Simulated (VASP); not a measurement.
# GaAs (F-43m) in VASP: single point with HSE06

Aim: the single point of GaAs with HSE06.

Program: VASP 6.6.1. These are calculated values, not measurements. Logs are shortened: lines on timing, memory, paths and dates and some standing lists are left out, and cuts for length are marked.

### Step 1. The cell of the first run

It takes space group F-43m (No. 216, cubic). Conventional cell: a = 5.682 Å, b = 5.682 Å, c = 5.682 Å, α = 90.00°, β = 90.00°, γ = 90.00°. Within 3.2 Å of Ga (site symmetry -43m) lie 4 As at 2.46 Å. Within 3.2 Å of As (site symmetry -43m) lie 4 Ga at 2.46 Å.

### Step 2. Single point, HSE06

File POSCAR:

```
GaAs
1.0
    0.0000000000      5.6820934217     -5.6820934217
    5.6820934217      5.6820934217      0.0000000000
    5.6820934217      0.0000000000     -5.6820934217
Ga As
8 8
Direct
    0.0000000000      0.0000000000      0.5000000000
    0.0000000000      0.5000000000      0.5000000000
    0.5000000000      0.0000000000      0.5000000000
    0.5000000000      0.5000000000      0.5000000000
    0.0000000000      0.0000000000      1.0000000000
    0.0000000000      0.5000000000      1.0000000000
    0.5000000000      0.0000000000      1.0000000000
    0.5000000000      0.5000000000      1.0000000000
    0.1250000000      0.1250000000      0.1250000000
    0.1250000000      0.6250000000      0.1250000000
    0.6250000000      0.1250000000      0.1250000000
    0.6250000000      0.6250000000      0.1250000000
    0.1250000000      0.1250000000      0.6250000000
    0.1250000000      0.6250000000      0.6250000000
    0.6250000000      0.1250000000      0.6250000000
    0.6250000000      0.6250000000      0.6250000000
```

File INCAR.step1:

```
SYSTEM = GaAs
  PREC = Accurate
  ENCUT = 520
  EDIFF = 1E-5
  ISMEAR = 0
  SIGMA = 0.01
  LREAL = Auto
  LASPH = .TRUE.
  NELM = 100
  ALGO = Normal
  ISIF = 2
  LWAVE = .TRUE.
  GGA = PE
  NBANDS = 86
  KPAR = 2
```

File INCAR.step2:

```
SYSTEM = GaAs
  PREC = Accurate
  ENCUT = 520
  EDIFF = 1E-7
  ISMEAR = 0
  SIGMA = 0.01
  LREAL = Auto
  LASPH = .TRUE.
  NELM = 100
  ALGO = Normal
  ISIF = 2
  LWAVE = .FALSE.
  LCHARG = .TRUE.
  GGA = PE
  LHFCALC = .TRUE.
  HFSCREEN = 0.2079
  PRECFOCK = Fast
  LVHAR = .TRUE.
  ISTART = 1
  NBANDS = 86
  KPAR = 2
```

File KPOINTS:

```
Automatic mesh
0
G
  2 2 2
  0 0 0
```

Potentials or basis: VASP PAW PBE potentials, release 64 (Ga_d, As).

Launch:

```
$ cat potpaw_PBE.64/Ga_d/POTCAR potpaw_PBE.64/As/POTCAR > POTCAR
$ cp INCAR.step1 INCAR
$ mpirun -np 8 vasp_std > vasp.out
$ cp INCAR.step2 INCAR
$ mpirun -np 8 vasp_std > vasp.out
```

OUTCAR:

```text
SYSTEM = GaAs
   PREC = Accurate
   ENCUT = 520
   EDIFF = 1E-7
   ISMEAR = 0
   LREAL = Auto
   LASPH = .TRUE.
   NELM = 100
   ISIF = 2
   GGA = PE
   LHFCALC = .TRUE.
   HFSCREEN = 0.2079
   PRECFOCK = Fast
   ISTART = 1

 ion  position               nearest neighbor table
   1  0.000  0.000  0.500-  13 2.46   9 2.46  14 2.46  15 2.46
   2  0.000  0.500  0.500-  14 2.46  13 2.46  10 2.46  16 2.46
   3  0.500  0.000  0.500-  15 2.46  13 2.46  11 2.46  16 2.46
   4  0.500  0.500  0.500-  16 2.46  14 2.46  15 2.46  12 2.46
   5  0.000  0.000  0.000-   9 2.46  10 2.46  11 2.46  13 2.46
   6  0.000  0.500  0.000-  10 2.46   9 2.46  12 2.46  14 2.46
[... 8 lines left out ...]
  15  0.625  0.125  0.625-   3 2.46   1 2.46   4 2.46   7 2.46
  16  0.625  0.625  0.625-   4 2.46   3 2.46   2 2.46   8 2.46

  LATTYP: Found a face centered cubic cell.
 ALAT       =    11.3641868434

  Lattice vectors:

 A1 = (   0.0000000000,   5.6820934217,  -5.6820934217)
 A2 = (   5.6820934217,   5.6820934217,   0.0000000000)
 A3 = (   5.6820934217,   0.0000000000,  -5.6820934217)

Analysis of symmetry for initial positions (statically):
=====================================================================
 Subroutine PRICEL returns following result:

  LATTYP: Found a face centered cubic cell.
 ALAT       =     5.6820934217

  Lattice vectors:

 A1 = (   0.0000000000,   2.8410467109,  -2.8410467109)
 A2 = (   2.8410467109,   2.8410467109,   0.0000000000)
 A3 = (   2.8410467109,   0.0000000000,  -2.8410467109)

   8 primitive cells build up your supercell.

 Routine SETGRP: Setting up the symmetry group for a
 face centered cubic supercell.

 Subroutine GETGRP returns: Found 24 space group operations
 (whereof 24 operations were pure point group operations)
 out of a pool of 48 trial point group operations.

The static configuration has the point symmetry T_d .

Analysis of symmetry for dynamics (positions and initial velocities):
=====================================================================
 Subroutine PRICEL returns following result:

  LATTYP: Found a face centered cubic cell.
 ALAT       =     5.6820934217

  Lattice vectors:

 A1 = (   0.0000000000,   2.8410467109,  -2.8410467109)
 A2 = (   2.8410467109,   2.8410467109,   0.0000000000)
 A3 = (   2.8410467109,   0.0000000000,  -2.8410467109)

   8 primitive cells build up your supercell.

 Routine SETGRP: Setting up the symmetry group for a
 face centered cubic supercell.

 Subroutine GETGRP returns: Found 24 space group operations
 (whereof 24 operations were pure point group operations)
 out of a pool of 48 trial point group operations.

The dynamic configuration has the point symmetry T_d .

 Subroutine INISYM returns: Found 24 space group operations
 (whereof 24 operations are pure point group operations),
 and found     8 'primitive' translations

----------------------------------------------------------------------------------------

                                     Primitive cell

  volume of cell :      45.8633

  direct lattice vectors                    reciprocal lattice vectors
     0.000000000  2.841046711 -2.841046711    -0.175991475  0.175991475 -0.175991475
     2.841046711  2.841046711  0.000000000     0.175991475  0.175991475  0.175991475
     2.841046711  0.000000000 -2.841046711     0.175991475 -0.175991475 -0.175991475

  length of vectors
     4.017846790  4.017846790  4.017846790     0.304826176  0.304826176  0.304826176

  position of ions in fractional coordinates (direct lattice)
     0.000000000  0.000000000  0.000000000
     0.250000000  0.250000000  0.250000000

  ion indices of the primitive-cell ions
   primitive index   ion index
                 1           1
                 2          13

----------------------------------------------------------------------------------------

 KPOINTS: Automatic mesh

Automatic generation of k-mesh.
 Grid dimensions read from file:
 generate k-points for:    2    2    2

 Generating k-lattice:

  Cartesian coordinates                     Fractional coordinates (reciprocal lattice)
    -0.043997869  0.043997869 -0.043997869     0.500000000  0.000000000  0.000000000
     0.043997869  0.043997869  0.043997869     0.000000000  0.500000000  0.000000000
     0.043997869 -0.043997869 -0.043997869     0.000000000  0.000000000  0.500000000

  Length of vectors
     0.076206544  0.076206544  0.076206544

  Shift w.r.t. Gamma in fractional coordinates (k-lattice)
     0.000000000  0.000000000  0.000000000

 Subroutine IBZKPT returns following result:
 ===========================================

 Found      3 irreducible k-points:

 Following reciprocal coordinates:
            Coordinates               Weight
  0.000000  0.000000  0.000000      1.000000
  0.500000  0.000000  0.000000      4.000000
  0.500000  0.500000  0.000000      3.000000
   k-points           NKPTS =      3   k-points in BZ     NKDIM =      8   number of bands    NBANDS=     88
   number of dos      NEDOS =    301   number of ions     NIONS =     16
   total plane-waves  NPLWV = 216000
   dimension x,y,z NGX =    60 NGY =   60 NGZ =   60
   dimension x,y,z NGXF=   120 NGYF=  120 NGZF=  120
   ions per type =               8   8
   NGX,Y,Z   is equivalent  to a cutoff of  12.41, 12.41, 12.41 a.u.
   NGXF,Y,Z  is equivalent  to a cutoff of  24.83, 24.83, 24.83 a.u.
 SYSTEM =  GaAs
   PREC   = accura    normal or accurate (medium, high low for compatibility)
   ISTART =      1    job   : 0-new  1-cont  2-samecut
   ICHARG =      0    charge: 1-file 2-atom 10-const
   ISPIN  =      1    spin polarized calculation?
   LNONCOLLINEAR =      F non collinear calculations
   LSORBIT =      F    spin-orbit coupling
   LASPH  =      T    aspherical Exc in radial PAW
   ENCUT  =  520.0 eV  38.22 Ry    6.18 a.u.  14.94 14.94 14.94*2*pi/ulx,y,z
   NELM   =    100;   NELMIN=  2; NELMDL=  0     # of ELM steps
   EDIFF  = 0.1E-06   stopping-criterion for ELM
   LREAL  =      T    real-space projection
   EDIFFG = 0.1E-05   stopping-criterion for IOM
   NSW    =      0    number of steps for IOM
   IBRION =     -1    ionic relax: 0-MD 1-quasi-New 2-CG
   NFREE  =      0    steps in history (QN), initial steepest desc. (CG)
   ISIF   =      2    stress and relaxation
   ISYM   =      3    0-nonsym 1-usesym 2-fastsym
   POTIM  = 0.5000    time-step for ionic-motion
   TEBEG  =    0.0;   TEEND  =   0.0 temperature during run
   PSTRESS=    0.0 pullay stress
   NELECT =     144.0000    total number of electrons
   NUPDOWN=      -1.0000    fix difference up-down
   EMIN   =  10.00;   EMAX   =-10.00  energy-range for DOS
   EFERMI =   0.00;   METHOD = LEGACY
   ISMEAR =     0;   SIGMA  =   0.01  broadening in eV -4-tet -1-fermi 0-gaus
   EFERMI_NEDOS =   21; number of points for ismear=-14 and -15
   IALGO  =     38    algorithm
   IMIX   =      1    mixing-type and parameters
     AMIX     =   0.40;   BMIX     =  1.00
     AMIX_MAG =   1.60;   BMIX_MAG =  1.00
  volume/ion in A,a.u.               =      22.93       154.75
  Fermi-wavevector in a.u.,A,eV,Ry     =   1.198608  2.265041 19.546972  1.436662
  Thomas-Fermi vector in A             =   2.334493
   LORBIT       =      0    0 simple, 1 ext, 2 COOP (PROOUT), +10 PAW based schemes
   GGA     = PE    functional components
   LHFCALC =     T    Hartree Fock is set to
   PRECFOCK=fast      Normal, Fast or Accurate (Low or Medium for compatibility)
   ENCUT4O =  -1.0   cutoff for four orbital integrals eV
   NKREDX  =     1    reduce k-point grid by
   NKREDY  =     1    reduce k-point grid by
   NKREDZ  =     1    reduce k-point grid by
   AEXX    =    0.2500 exact exchange contribution
   HFSCREEN=    0.2079 screening length (either q_TF or 0.3 A-1)
   HFSCREENC=   0.2079 screening length for correlation (either q_TF or 0.3 A-1)
   ENCUTFOCK=  -1.0 apply spherical cutoff to Coloumb kernel
   IVDW    =     0    specifies the selected vdW correction
   LEPSILON=     F    determine dielectric tensor
   LRPA    =     F    only Hartree local field effects (RPA)
 non-spin polarized calculation
 Gauss-broadening in eV      SIGMA  =   0.01
  energy-cutoff  :      520.00
  volume of cell :      366.91
 maximum number of plane-waves:      9922
 NGX is ok and might be reduce to    60

 number of electron     143.9999890 magnetization

 Free energy of the ion-electron system (eV)
  ---------------------------------------------------
  ext. energy  EPLUGINS =         0.00000000
  ---------------------------------------------------
  free energy    TOTEN  =       -77.73474531 eV

  energy without entropy =      -77.73474531  energy(sigma->0) =      -77.73474531

 E-fermi :   3.4788     XC(G=0):  -7.8952

 val. band max:        3.3816623101   @ k =   0.0000   0.0000   0.0000
 cond. band min:       4.7232160754   @ k =   0.0000   0.0000   0.0000
 fundamental gap:      1.3415537653
 Fermi energy:         3.4787985001

 k-point     1 :       0.0000    0.0000    0.0000
  band No.  band energies     occupation
      1     -14.0644      2.00000
      2     -14.0644      2.00000
      3     -14.0644      2.00000
      4     -14.0357      2.00000
      5     -14.0357      2.00000
      6     -14.0357      2.00000
[... 76 lines left out ...]
     83       5.7465      0.00000
     84       7.9236      0.00000

 k-point     2 :       0.5000    0.0000    0.0000
  band No.  band energies     occupation
      1     -14.0469      2.00000
      2     -14.0469      2.00000
      3     -14.0469      2.00000
      4     -14.0469      2.00000
      5     -14.0469      2.00000
      6     -14.0469      2.00000
[... 76 lines left out ...]
     83       8.8257      0.00000
     84       8.8276      0.00000

 k-point     3 :       0.5000    0.5000    0.0000
  band No.  band energies     occupation
      1     -14.0521      2.00000
      2     -14.0521      2.00000
      3     -14.0348      2.00000
      4     -14.0348      2.00000
      5     -14.0348      2.00000
      6     -14.0348      2.00000
[... 76 lines left out ...]
     83       8.9430      0.00000
     84       8.9430      0.00000
 [bands above 84 left out]

------------------------ aborting loop because EDIFF is reached ----------------------------------------

  FORCE on cell =-STRESS in cart. coord.  units (eV):
  Direction    XX          YY          ZZ          XY          YZ          ZX
  --------------------------------------------------------------------------------------
  -------------------------------------------------------------------------------------
  Total        0.4667291      0.4667291      0.4667291     -0.0000000      0.0000000     -0.0000000
  in kB        2.0380757      2.0380757      2.0380757     -0.0000000      0.0000000     -0.0000000
  external PRESSURE =       2.0380757 kB  Pullay stress =       0.0000000 kB

 VOLUME and BASIS-vectors are now :
 -----------------------------------------------------------------------------
  energy-cutoff  :      520.00
  volume of cell :      366.91
      direct lattice vectors                 reciprocal lattice vectors
     0.000000000  5.682093422 -5.682093422    -0.087995737  0.087995737 -0.087995737
     5.682093422  5.682093422  0.000000000     0.087995737  0.087995737  0.087995737
     5.682093422  0.000000000 -5.682093422     0.087995737 -0.087995737 -0.087995737

 POSITION                                       TOTAL-FORCE (eV/Angst)
 -----------------------------------------------------------------------------------
      2.84105      0.00000     -2.84105         0.000000      0.000000     -0.000000
      5.68209      2.84105     -2.84105         0.000000      0.000000     -0.000000
      2.84105      2.84105     -5.68209         0.000000      0.000000     -0.000000
      5.68209      5.68209     -5.68209         0.000000      0.000000     -0.000000
      0.00000      0.00000      0.00000         0.000000      0.000000     -0.000000
      2.84105      2.84105      0.00000         0.000000      0.000000     -0.000000
[... 8 lines left out ...]
      4.26157      4.26157     -7.10262        -0.000000     -0.000000      0.000000
      7.10262      7.10262     -7.10262        -0.000000     -0.000000      0.000000
 -----------------------------------------------------------------------------------
    total drift:                                0.000210      0.000193     -0.000210

  FREE ENERGIE OF THE ION-ELECTRON SYSTEM (eV)
  ---------------------------------------------------
  free  energy   TOTEN  =       -77.7347453084 eV

  energy  without entropy=      -77.7347453084  energy(sigma->0) =      -77.73474531
```

Run time: 10 min. Hardware: 8 MPI ranks of AMD EPYC 7R13 (Zen 3), shared host; peak memory 0.52 GiB.

Results:

| Property | Result |
| --- | --- |
| Free energy | -77.7347 eV |
| Pressure | 0.2 GPa |
| Band gap on the k mesh | 1.34 eV |

Caveat: the k points lie up to 0.48 Å⁻¹ apart; the PAW data sets were made with another functional, which shifts forces and pressure a little.
